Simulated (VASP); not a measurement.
## Mo2H3: single point with PBE

Mo2H3:

```xyz
5
Lattice="3.9029 0.0000 0.0000 0.0000 3.9029 0.0000 0.0000 0.0000 3.9029" Properties=species:S:1:pos:R:3 pbc="T T T"
H     1.9514    0.0000    0.0000
H     0.0000    1.9514    0.0000
H     0.0000    0.0000    1.9514
Mo    1.9514    1.9514    1.9514
Mo    0.0000    0.0000    0.0000
```

The cell was generated, and may not be a known phase.

* Program: VASP 6.6.1
* Task: single point
* Functional: PBE
* Potentials or basis: VASP PAW PBE potentials, release 64 (H, Mo_sv)
* Cutoff: 520 eV
* k mesh: 4 × 4 × 4
* Occupations: gaussian, width 0.1 eV
* Spin: no spin polarisation
* Dipole correction: no
* Further INCAR settings: ALGO = Normal; EDIFF = 1e-07; NBANDS = 24

| Item | Value |
| --- | --- |
| Pressure | -30.8 GPa |
| Band gap on the k mesh | zero (an odd number of electrons rules out a gap without spin polarisation) |

Levels at points of the mesh, in eV from the Fermi level:
```
           k point  band 13  band 14  band 15  band 16  band 17  band 18
(0.00, 0.00, 0.00)    -0.88    -0.88    -0.26    -0.26     1.30     1.30
(0.50, 0.00, 0.00)    -0.68    -0.68    -0.64    -0.64     0.12     0.12
(0.50, 0.50, 0.00)    -1.84    -1.84    -0.37     0.09     0.37     0.63
(0.50, 0.50, 0.50)    -1.92    -1.92     0.13     0.13     0.67     0.67
```

Wall time 8.1 s on 1 thread of Intel Xeon 8481C, on a shared host, peak memory 0.16 GiB.

Caveat: the k points lie up to 0.40 Å⁻¹ apart, too coarse for converged energies and pressures of a metal; an odd number of electrons without spin polarisation forces a metal; a magnetic or distorted state may lie lower.
